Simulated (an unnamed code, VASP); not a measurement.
TaTl3Ag3: VASP beside the unnamed code

```xyz
7
Lattice="4.8024 0.0000 0.0000 -2.4012 4.1590 0.0000 0.0000 0.0000 10.8193" Properties=species:S:1:pos:R:3 pbc="T T T"
Ta    0.0000    0.0000    0.0000
Tl    0.0000    0.0000    2.4334
Tl    0.0000    0.0000    8.3859
Tl    0.0000    0.0000    5.4096
Ag    2.4012    0.0000    5.4096
Ag   -1.2006    2.0795    5.4096
Ag    1.2006    2.0795    5.4096
```

Alike in both runs: task relaxation of cell and atoms; functional PBE; k mesh 4 × 4 × 2; occupations gaussian, width 0.2 eV; no spin polarisation.

```csv
,VASP,unnamed code
version,VASP 6.6.1,unnamed code
potentials or method,"VASP PAW PBE potentials, release 64 (Ta_sv_GW, Tl_d, Ag_sv_GW)","scalar-relativistic, plane waves, PAW"
plane-wave cutoff (eV),630,420
valence electrons in the cell,109,109
```

|  | VASP | unnamed code | unnamed code less VASP |
| --- | --- | --- | --- |
| gap on the k mesh at the Fermi level, each at its own relaxed structure (eV) | none | none | - |
| relaxed volume (Å³/atom) | 44.62 | 44.97 | +0.347 |
| relaxed length of the cell vector where the two differ most in proportion (Å) | 11.453 | 11.494 | +0.0411 |

A gap of «none» marks a metal or a gap that the smearing closes.

The k mesh is coarse, so the values compare programs but aren't converged. Neither program's run includes spin-orbit coupling. Noted on VASP's run: the volume moved by over 15 %.

How long it took:

|  | VASP | unnamed code |
| --- | --- | --- |
| wall time | not given | 112 s |
| run on | 1 core | 1 thread |
| processor | Intel Xeon Platinum 8488C (Sapphire Rapids) | Intel Xeon at 2.5 GHz (Skylake/Cascade Lake) |
| launch command | `mpirun -np 1 vasp_std > vasp.out` | `dft run input.yaml --threads 1 --pin off --max-ram 2560MiB --backend cpu --events-out ev --progress --plain --runs-dir out` |

Each time is that of a single run on a host shared with other jobs, which can slow it. The unnamed code's time covers its whole relaxation, of 6 steps. The unnamed code was a development build. These times show the scale of the cost.
